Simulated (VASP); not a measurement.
SmO3:

```xyz
4
Lattice="-2.4395 2.4395 2.4395 2.4395 -2.4395 2.4395 2.4395 2.4395 -2.4395" Properties=species:S:1:pos:R:3 pbc="T T T"
Sm    0.0000    0.0000    0.0000
O     2.4395    0.0000    0.0000
O     0.0000    2.4395    0.0000
O     0.0000    0.0000    2.4395
```

| Item | Value |
| --- | --- |
| Program | VASP 6.6.1 |
| Task | relaxation of cell and atoms |
| Functional | PBE |
| Potentials or basis | VASP PAW PBE potentials, release 64 (Sm, O) |
| Cutoff | 600 eV |
| k mesh | 6 × 6 × 6 |
| Occupations | gaussian, width 0.1 eV |
| Spin | no spin polarisation |

At the start: pressure -17.4 GPa; volume 14.52 Å³/atom.

How do energy, volume and symmetry change on relaxing?

Over 4 steps the energy falls by 159.2 meV/atom and the volume is 12.07 Å³/atom (-16.9 %); space group Im-3m (No. 229, to 0.05 Å).

Step by step:
```csv
step,energy change (eV),largest force (eV/Å),pressure (GPa),volume (Å³)
1,0.0000,0.0000,-17.40,58.07
2,-1.0812,0.0000,22.27,45.80
3,-0.6357,0.0000,1.03,47.82
4,-0.6367,0.0000,-0.29,48.27
```

Final structure:
```
Sm O
1.0
    -2.29366    2.29366    2.29366
     2.29366   -2.29366    2.29366
     2.29366    2.29366   -2.29366
Sm O
1 3
Direct
  0.00000 0.00000 0.00000
  0.00000 0.50000 0.50000
  0.50000 0.00000 0.50000
  0.50000 0.50000 0.00000
```

Caveat: the volume moved by over 15 % at a fixed basis, so the end points are rough; the run has no spin polarisation; without U or exact exchange the f levels are misplaced, which can close gaps and shift moments and volumes.

Timing: the PBE cell relaxation behind this (4 atoms in its input) took 10 min of wall time on one MPI rank of Intel Xeon Platinum 8259CL (Skylake/Cascade Lake). Command: `mpirun -np 1 vasp_std > vasp.out`. The host was shared with other jobs, which can slow a run.
